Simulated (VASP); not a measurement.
# WSO in VASP: further runs

The runs below take WSO through single point, with r2SCAN, HSE06.

All numbers are computed with VASP 6.6.1; they aren't measurements. Logs are shortened: lines on timing, memory, paths and dates and some standing lists are left out, and cuts for length are marked.

## 1. The cell of the first run

The cell holds a slab with vacuum, 3 atoms: a = 3.037 Å, b = 3.037 Å, c = 30.212 Å, α = 90.00°, β = 90.00°, γ = 120.00°.

## 2. Single point, r2SCAN (strain +1.5%)

The input, POSCAR:

```
WSO
1.0
    3.0369495472      0.0000000000      0.0000000000
   -1.5184747736      2.6300754579      0.0000000000
    0.0000000000      0.0000000000     30.2124244000
W O S
1 1 1
Direct
    0.3333333333      0.6666666667      0.3030663944
    0.6666666667      0.3333333333      0.3408083913
    0.6666666667      0.3333333333      0.2497972892
```

The input, INCAR.step1:

```
SYSTEM = WSO
PREC = Accurate
ENCUT = 1100
ISMEAR = 0
SIGMA = 0.01
LREAL = .FALSE.
LASPH = .TRUE.
NELM = 120
LDIPOL = .TRUE.
IDIPOL = 3
DIPOL = 0.5 0.5 0.298
NBANDS = 20
GGA = PE
ALGO = Normal
EDIFF = 1E-5
LWAVE = .TRUE.
LCHARG = .FALSE.
GGA_COMPAT = .FALSE.
NELMDL = -8
```

The input, INCAR.step2:

```
SYSTEM = WSO
PREC = Accurate
ENCUT = 1100
EDIFF = 1E-6
ISMEAR = 0
SIGMA = 0.01
LREAL = .FALSE.
LASPH = .TRUE.
NELM = 120
ALGO = Normal
ISIF = 2
LWAVE = .FALSE.
LCHARG = .FALSE.
LDIPOL = .TRUE.
IDIPOL = 3
DIPOL = 0.5 0.5 0.298
METAGGA = R2SCAN
LMIXTAU = .TRUE.
NBANDS = 20
ISTART = 1
GGA_COMPAT = .FALSE.
```

The input, KPOINTS:

```
Automatic mesh
0
G
  12 12 1
  0 0 0
```

Potentials or basis: VASP PAW PBE potentials, release 64 (W_sv, O_h, S).

Started as:

```console
> cat potpaw_PBE.64/W_sv/POTCAR potpaw_PBE.64/O_h/POTCAR potpaw_PBE.64/S/POTCAR > POTCAR
> cp INCAR.step1 INCAR
> mpirun -np 1 vasp_std > vasp.out
> cp INCAR.step2 INCAR
> mpirun -np 1 vasp_std > vasp.out
```

OUTCAR:

```text
SYSTEM = WSO
   PREC = Accurate
   ENCUT = 1100
   EDIFF = 1E-6
   ISMEAR = 0
   LREAL = .FALSE.
   LASPH = .TRUE.
   NELM = 120
   ISIF = 2
   METAGGA = R2SCAN
   ISTART = 1

 ion  position               nearest neighbor table
   1  0.333  0.667  0.303-   2 2.09   2 2.09   2 2.09   3 2.38   3 2.38   3 2.38
   2  0.667  0.333  0.341-   1 2.09   1 2.09   1 2.09
   3  0.667  0.333  0.250-   1 2.38   1 2.38   1 2.38

  LATTYP: Found a hexagonal cell.
 ALAT       =     3.0369495472
 C/A-ratio  =     9.9482799864

  Lattice vectors:

 A1 = (   3.0369495472,   0.0000000000,   0.0000000000)
 A2 = (  -1.5184747736,   2.6300754579,   0.0000000000)
 A3 = (   0.0000000000,   0.0000000000,  30.2124244000)

Analysis of symmetry for initial positions (statically):
=====================================================================
 Subroutine PRICEL returns:
 Original cell was already a primitive cell.

 Routine SETGRP: Setting up the symmetry group for a
 hexagonal supercell.

 Subroutine GETGRP returns: Found  6 space group operations
 (whereof  6 operations were pure point group operations)
 out of a pool of 24 trial point group operations.

The static configuration has the point symmetry C_3v.

Analysis of symmetry for dynamics (positions and initial velocities):
=====================================================================
 Subroutine PRICEL returns:
 Original cell was already a primitive cell.

 Routine SETGRP: Setting up the symmetry group for a
 hexagonal supercell.

 Subroutine GETGRP returns: Found  6 space group operations
 (whereof  6 operations were pure point group operations)
 out of a pool of 24 trial point group operations.

The dynamic configuration has the point symmetry C_3v.

 Subroutine INISYM returns: Found  6 space group operations
 (whereof  6 operations are pure point group operations),
 and found     1 'primitive' translations

----------------------------------------------------------------------------------------

                                     Primitive cell

  volume of cell :     241.3189

  direct lattice vectors                    reciprocal lattice vectors
     3.036949547  0.000000000  0.000000000     0.329277778  0.190108614  0.000000000
    -1.518474774  2.630075458  0.000000000     0.000000000  0.380217228  0.000000000
     0.000000000  0.000000000 30.212424400     0.000000000  0.000000000  0.033098966

  length of vectors
     3.036949547  3.036949547 30.212424400     0.380217228  0.380217228  0.033098966

  position of ions in fractional coordinates (direct lattice)
     0.333333333  0.666666667  0.303066394
     0.666666667  0.333333333  0.340808391
     0.666666667  0.333333333  0.249797289

  ion indices of the primitive-cell ions
   primitive index   ion index
                 1           1
                 2           2
                 3           3

----------------------------------------------------------------------------------------

 KPOINTS: Automatic mesh

Automatic generation of k-mesh.
 Grid dimensions read from file:
 generate k-points for:   12   12    1

 Generating k-lattice:

  Cartesian coordinates                     Fractional coordinates (reciprocal lattice)
     0.027439815  0.015842384  0.000000000     0.083333333 -0.000000000  0.000000000
     0.000000000  0.031684769  0.000000000     0.000000000  0.083333333  0.000000000
     0.000000000  0.000000000  0.033098966     0.000000000  0.000000000  1.000000000

  Length of vectors
     0.031684769  0.031684769  0.033098966

  Shift w.r.t. Gamma in fractional coordinates (k-lattice)
     0.000000000  0.000000000  0.000000000

 Subroutine IBZKPT returns following result:
 ===========================================

 Found     19 irreducible k-points:

 Following reciprocal coordinates:
            Coordinates               Weight
  0.000000  0.000000  0.000000      1.000000
  0.083333 -0.000000  0.000000      6.000000
  0.166667  0.000000  0.000000      6.000000
  0.250000  0.000000  0.000000      6.000000
  0.333333 -0.000000  0.000000      6.000000
  0.416667 -0.000000  0.000000      6.000000
[... 11 lines left out ...]
  0.333333  0.250000  0.000000     12.000000
  0.333333  0.333333  0.000000      2.000000
   k-points           NKPTS =     19   k-points in BZ     NKDIM =     19   number of bands    NBANDS=     20
   number of dos      NEDOS =    301   number of ions     NIONS =      3
   total plane-waves  NPLWV = 435456
   dimension x,y,z NGX =    36 NGY =   36 NGZ =  336
   dimension x,y,z NGXF=    72 NGYF=   72 NGZF=  672
   ions per type =               1   1   1
   NGX,Y,Z   is equivalent  to a cutoff of  19.71, 19.71, 18.49 a.u.
   NGXF,Y,Z  is equivalent  to a cutoff of  39.41, 39.41, 36.98 a.u.
 SYSTEM =  WSO
   PREC   = accura    normal or accurate (medium, high low for compatibility)
   ISTART =      1    job   : 0-new  1-cont  2-samecut
   ICHARG =      0    charge: 1-file 2-atom 10-const
   ISPIN  =      1    spin polarized calculation?
   LNONCOLLINEAR =      F non collinear calculations
   LSORBIT =      F    spin-orbit coupling
   LASPH  =      T    aspherical Exc in radial PAW
   ENCUT  = 1100.0 eV  80.85 Ry    8.99 a.u.   8.21  8.21 81.70*2*pi/ulx,y,z
   NELM   =    120;   NELMIN=  2; NELMDL=  0     # of ELM steps
   EDIFF  = 0.1E-05   stopping-criterion for ELM
   LREAL  =      F    real-space projection
   EDIFFG = 0.1E-04   stopping-criterion for IOM
   NSW    =      0    number of steps for IOM
   IBRION =     -1    ionic relax: 0-MD 1-quasi-New 2-CG
   NFREE  =      0    steps in history (QN), initial steepest desc. (CG)
   ISIF   =      2    stress and relaxation
   ISYM   =      2    0-nonsym 1-usesym 2-fastsym
   POTIM  = 0.5000    time-step for ionic-motion
   TEBEG  =    0.0;   TEEND  =   0.0 temperature during run
   PSTRESS=    0.0 pullay stress
   NELECT =      26.0000    total number of electrons
   NUPDOWN=      -1.0000    fix difference up-down
   EMIN   =  10.00;   EMAX   =-10.00  energy-range for DOS
   EFERMI =   0.00;   METHOD = LEGACY
   ISMEAR =     0;   SIGMA  =   0.01  broadening in eV -4-tet -1-fermi 0-gaus
   EFERMI_NEDOS =   21; number of points for ismear=-14 and -15
   IALGO  =     38    algorithm
   IMIX   =      4    mixing-type and parameters
     AMIX     =   0.40;   BMIX     =  1.00
     AMIX_MAG =   1.60;   BMIX_MAG =  1.00
  volume/ion in A,a.u.               =      80.44       542.83
  Fermi-wavevector in a.u.,A,eV,Ry     =   0.778996  1.472090  8.256498  0.606836
  Thomas-Fermi vector in A             =   1.882009
   LORBIT       =      0    0 simple, 1 ext, 2 COOP (PROOUT), +10 PAW based schemes
   METAGGA = R2SCAN    functional components
   LHFCALC =     F    Hartree Fock is set to
   AEXX    =    0.0000 exact exchange contribution
   IVDW    =     0    specifies the selected vdW correction
   LEPSILON=     F    determine dielectric tensor
   LRPA    =     F    only Hartree local field effects (RPA)
 non-spin polarized calculation
 Gauss-broadening in eV      SIGMA  =   0.01
  energy-cutoff  :     1100.00
  volume of cell :      241.32
 maximum number of plane-waves:     20054
 NGX is ok and might be reduce to    36
   NGX = 17   NGY = 17   NGZ =163

 number of electron      26.0000001 magnetization

 dipolmoment           0.000000      0.000000      0.068524 electrons x Angstroem

 Free energy of the ion-electron system (eV)
  ---------------------------------------------------
  ext. energy  EPLUGINS =         0.00000000
  ---------------------------------------------------
  free energy    TOTEN  =       -69.34933082 eV

  energy without entropy =      -69.34933082  energy(sigma->0) =      -69.34933082

 E-fermi :  -3.2016     XC(G=0):  -2.3831

 val. band max:       -3.3024557527   @ k =   0.0000   0.0000   0.0000
 cond. band min:      -1.9789635358   @ k =   0.3333   0.3333   0.0000
 fundamental gap:      1.3234922169
 Fermi energy:        -3.2016169449

 k-point     1 :       0.0000    0.0000    0.0000
  band No.  band energies     occupation
      1     -80.4120      2.00000
      2     -44.0191      2.00000
      3     -43.7069      2.00000
      4     -43.7069      2.00000
      5     -24.0959      2.00000
      6     -19.1622      2.00000
[... 12 lines left out ...]
     19       1.5605      0.00000
     20       1.9846      0.00000

 k-point     2 :       0.0833   -0.0000    0.0000
  band No.  band energies     occupation
      1     -80.4095      2.00000
      2     -44.0114      2.00000
      3     -43.7475      2.00000
      4     -43.7157      2.00000
      5     -24.0490      2.00000
      6     -19.0849      2.00000
[... 12 lines left out ...]
     19       1.7462      0.00000
     20       2.1506      0.00000

 k-point     3 :       0.1667    0.0000    0.0000
  band No.  band energies     occupation
      1     -80.4029      2.00000
      2     -43.9905      2.00000
      3     -43.8568      2.00000
      4     -43.7399      2.00000
      5     -23.9297      2.00000
      6     -18.8536      2.00000
[... 12 lines left out ...]
     19       2.3434      0.00000
     20       2.6843      0.00000

 k-point     4 :       0.2500    0.0000    0.0000
  band No.  band energies     occupation
      1     -80.3939      2.00000
      2     -44.0064      2.00000
      3     -43.9586      2.00000
      4     -43.7726      2.00000
      5     -23.7874      2.00000
      6     -18.4816      2.00000
[... 314 lines left out ...]
 k-point    18 :       0.3333    0.2500    0.0000
  band No.  band energies     occupation
      1     -80.3724      2.00000
      2     -44.1902      2.00000
      3     -44.0066      2.00000
      4     -43.8909      2.00000
      5     -23.5191      2.00000
      6     -17.2068      2.00000
[... 12 lines left out ...]
     19       6.5971      0.00000
     20       6.8358      0.00000

 k-point    19 :       0.3333    0.3333    0.0000
  band No.  band energies     occupation
      1     -80.3712      2.00000
      2     -44.1502      2.00000
      3     -44.0709      2.00000
      4     -43.8871      2.00000
      5     -23.5042      2.00000
      6     -17.1113      2.00000
[... 12 lines left out ...]
     19       6.5299      0.00000
     20       8.1151      0.00000

------------------------ aborting loop because EDIFF is reached ----------------------------------------

 vacuum level on the upper side and lower side of the slab       (xc-potential included)         0.755        -0.778

  FORCE on cell =-STRESS in cart. coord.  units (eV):
  Direction    XX          YY          ZZ          XY          YZ          ZX
  --------------------------------------------------------------------------------------
  -------------------------------------------------------------------------------------
  Total       -1.5622454     -1.5622454      0.2410110      0.0000000     -0.0000000      0.0000000
  in kB      -10.3721424    -10.3721424      1.6001328      0.0000000     -0.0000000      0.0000000
  external PRESSURE =      -6.3813840 kB  Pullay stress =       0.0000000 kB

 VOLUME and BASIS-vectors are now :
 -----------------------------------------------------------------------------
  energy-cutoff  :     1100.00
  volume of cell :      241.32
      direct lattice vectors                 reciprocal lattice vectors
     3.036949547  0.000000000  0.000000000     0.329277778  0.190108614  0.000000000
    -1.518474774  2.630075458  0.000000000     0.000000000  0.380217228  0.000000000
     0.000000000  0.000000000 30.212424400     0.000000000  0.000000000  0.033098966

 POSITION                                       TOTAL-FORCE (eV/Angst)
 -----------------------------------------------------------------------------------
     -0.00000      1.75338      9.15637        -0.000000      0.000000     -0.155579
      1.51847      0.87669     10.29665         0.000000      0.000000      0.183964
      1.51847      0.87669      7.54698        -0.000000     -0.000000     -0.028384
 -----------------------------------------------------------------------------------
    total drift:                               -0.000000     -0.000000     -0.000314

  FREE ENERGIE OF THE ION-ELECTRON SYSTEM (eV)
  ---------------------------------------------------
  free  energy   TOTEN  =       -69.3493308199 eV

  energy  without entropy=      -69.3493308199  energy(sigma->0) =      -69.34933082

 vacuum level on the upper side and lower side of the slab         3.096         1.544
```

Run time: 27 min. Hardware: 1 thread of Intel Xeon Platinum 8488C (Sapphire Rapids), shared host; peak memory 1.1 GiB.

What came out:

- Free energy: -69.3493 eV
- Largest force: 0.184 eV/Å
- Band gap on the k mesh: 1.32 eV (least direct gap 2.37 eV)

Forces on the atoms (eV/Å):
```
W    0.000  0.000 -0.156
O    0.000  0.000  0.184
S    0.000  0.000 -0.028
```

Caveat: the cell differs from its parent crystal (strain +1.5%); the PAW data sets were made with another functional, which shifts forces and pressure a little; spin-orbit coupling is left out, which moves the levels of the heavy elements.

## 3. Single point, r2SCAN

This run uses another cell than the first one.

The input, POSCAR:

```
WSO
1.0
    2.9920685194      0.0000000000      0.0000000000
   -1.4960342597      2.5912073477      0.0000000000
    0.0000000000      0.0000000000     30.2124244000
W O S
1 1 1
Direct
    0.3333333333      0.6666666667      0.3030705819
    0.6666666667      0.3333333333      0.3412662996
    0.6666666667      0.3333333333      0.2493351934
```

The input, INCAR.step1:

```
PREC = Accurate
ENCUT = 1100
ISMEAR = 0
SIGMA = 0.01
LREAL = F
LASPH = T
NELM = 120
LDIPOL = T
IDIPOL = 3
DIPOL = 0.5 0.5 0.298
NBANDS = 20
GGA = PE
ALGO = Normal
EDIFF = 1E-5
LWAVE = T
LCHARG = F
GGA_COMPAT = F
NELMDL = -8
```

The input, INCAR.step2:

```
PREC = Accurate
ENCUT = 1100
EDIFF = 1E-6
ISMEAR = 0
SIGMA = 0.01
LREAL = F
LASPH = T
NELM = 120
ALGO = Normal
ISIF = 2
LWAVE = F
LCHARG = F
LDIPOL = T
IDIPOL = 3
DIPOL = 0.5 0.5 0.298
METAGGA = R2SCAN
LMIXTAU = T
NBANDS = 20
ISTART = 1
GGA_COMPAT = F
```

The input, KPOINTS:

```
regular mesh
0
Gamma
  12 12 1
```

Potentials or basis: VASP PAW PBE potentials, release 64 (W_sv, O_h, S).

Started as:

```console
> cat potpaw_PBE.64/W_sv/POTCAR potpaw_PBE.64/O_h/POTCAR potpaw_PBE.64/S/POTCAR > POTCAR
> cp INCAR.step1 INCAR
> mpirun -np 1 vasp_std > vasp.out
> cp INCAR.step2 INCAR
> mpirun -np 1 vasp_std > vasp.out
```

Wall time 16 min (1 thread of Intel Xeon 6975P-C (Granite Rapids), shared host); peak memory 0.98 GiB.

Results (log left out):

```yaml
Free_energy: -69.3705 eV
Largest_force: 0.201 eV/Å
Band_gap_on_the_k_mesh: 1.66 eV (least direct gap 2.57 eV)
```

Forces on the atoms (eV/Å):
```
W    0.000  0.000 -0.171
O    0.000  0.000  0.201
S    0.000  0.000 -0.029
```

Levels at points of the mesh, in eV from the valence-band top:
| k point | band 9 | band 10 | band 11 | band 12 | band 13 | band 14 | band 15 | band 16 | band 17 | band 18 |
| --- | --- | --- | --- | --- | --- | --- | --- | --- | --- | --- |
| (0.00, 0.00, 0.00) | -5.54 | -3.72 | -2.40 | -2.40 | 0.00 | 2.57 | 2.57 | 3.10 | 3.10 | 4.30 |
| (0.50, 0.00, 0.00) | -5.54 | -5.45 | -3.24 | -2.53 | -1.44 | 2.72 | 3.17 | 3.90 | 4.97 | 6.71 |

Caveat: the PAW data sets were made with another functional, which shifts forces and pressure a little; spin-orbit coupling is left out, which moves the levels of the heavy elements.

## 4. Single point, HSE06 (shear xy strain +0.5%)

The input, POSCAR:

```
WSO
1.0
    2.9920685194      0.0074801713      0.0000000000
   -1.4895562413      2.5874672620      0.0000000000
    0.0000000000      0.0000000000     30.2124244000
W O S
1 1 1
Direct
    0.3330724736      0.6666696645      0.3030696061
    0.6669162440      0.3333339939      0.3412654844
    0.6666779491      0.3333296749      0.2493369844
```

The input, INCAR.step1:

```
SYSTEM = WSO
PREC = Accurate ; ENCUT = 520
EDIFF = 1E-5 ; ISMEAR = 0
SIGMA = 0.01 ; LREAL = .False.
LASPH = .True. ; NELM = 100
ALGO = Normal ; ISIF = 2
LWAVE = .True. ; LCHARG = .False.
LDIPOL = .True. ; IDIPOL = 3
DIPOL = 0.5 0.5 0.298 ; NBANDS = 20
GGA = PE ; KPAR = 2
```

The input, INCAR.step2:

```
SYSTEM = WSO
PREC = Accurate ; ENCUT = 520
EDIFF = 1E-7 ; ISMEAR = 0
SIGMA = 0.01 ; LREAL = .False.
LASPH = .True. ; NELM = 100
ALGO = Normal ; ISIF = 2
LWAVE = .False. ; LCHARG = .False.
LDIPOL = .True. ; IDIPOL = 3
DIPOL = 0.5 0.5 0.298 ; GGA = PE
LHFCALC = .True. ; HFSCREEN = 0.2079
PRECFOCK = Normal ; NBANDS = 20
ISTART = 1 ; KPAR = 2
```

The input, KPOINTS:

```
Automatic mesh
0
Gamma
  6 6 1
  0 0 0
```

Potentials or basis: VASP PAW PBE potentials, release 64 (W_sv, O, S).

Started as:

```console
> cat potpaw_PBE.64/W_sv/POTCAR potpaw_PBE.64/O/POTCAR potpaw_PBE.64/S/POTCAR > POTCAR
> cp INCAR.step1 INCAR
> mpirun -np 2 vasp_std > vasp.out
> cp INCAR.step2 INCAR
> mpirun -np 2 vasp_std > vasp.out
```

It took 58 min on 2 MPI ranks of AMD EPYC 7R13 (Zen 3), shared host; peak memory 0.56 GiB.

The run converged. Its results:

| Quantity | Value |
| --- | --- |
| Free energy | -31.0816 eV |
| Largest force | 0.289 eV/Å |
| Band gap on the k mesh | 2.13 eV (least direct gap 3.13 eV) |

Forces in eV/Å, atoms in the order of the input:
```
W    0.002  0.000 -0.108
O    0.000  0.000 -0.181
S   -0.002  0.000  0.289
```

Levels at points of the mesh, in eV from the valence-band top:
| k point | band 9 | band 10 | band 11 | band 12 | band 13 | band 14 | band 15 | band 16 | band 17 | band 18 |
| --- | --- | --- | --- | --- | --- | --- | --- | --- | --- | --- |
| (0.00, 0.00, 0.00) | -5.98 | -4.05 | -2.55 | -2.50 | 0.00 | 3.13 | 3.19 | 3.72 | 3.76 | 4.56 |
| (0.50, 0.00, 0.00) | -6.10 | -5.90 | -3.55 | -2.67 | -1.60 | 3.33 | 3.80 | 4.52 | 5.77 | 7.19 |
| (0.00, 0.50, 0.00) | -6.10 | -5.92 | -3.54 | -2.70 | -1.59 | 3.33 | 3.80 | 4.52 | 5.76 | 7.19 |
| (0.50, 0.50, 0.00) | -6.10 | -5.95 | -3.53 | -2.74 | -1.57 | 3.33 | 3.81 | 4.51 | 5.75 | 7.20 |

Caveat: the cell differs from its parent crystal (shear xy strain +0.5%); the PAW data sets were made with another functional, which shifts forces and pressure a little; spin-orbit coupling is left out, which moves the levels of the heavy elements.

## 5. Summary

```csv
level,potentials or basis,cell,k mesh,cutoff (eV),grid for exact exchange (PRECFOCK),share of exact exchange,screening parameter,gap on the mesh (eV),largest force (eV/Å)
r2SCAN,"VASP PAW PBE potentials, release 64 (W_sv, O_h, S)","a = 3.037, b = 3.037, c = 30.212 Å, angles 90.0, 90.0, 120.0°, 3 atoms, atomic positions A",12 × 12 × 1,1100,-,-,-,1.32,0.18
r2SCAN,"VASP PAW PBE potentials, release 64 (W_sv, O_h, S)","a = 2.992, b = 2.992, c = 30.212 Å, angles 90.0, 90.0, 120.0°, 3 atoms, atomic positions B",12 × 12 × 1,1100,-,-,-,1.66,0.20
HSE06,"VASP PAW PBE potentials, release 64 (W_sv, O, S)","a = 2.992, b = 2.986, c = 30.212 Å, angles 90.0, 90.0, 119.8°, 3 atoms, atomic positions C",6 × 6 × 1,520,Normal,0.25,0.2079 1/Å,2.13,0.29
```

Alike in all rows: task single point; no spin polarisation; smearing gaussian 0.01 eV.

Caveats: the PAW data sets were made with another functional, which shifts forces and pressure a little; spin-orbit coupling is left out, which moves the levels of the heavy elements.

Absolute energies hang on the potentials; compare differences alone.
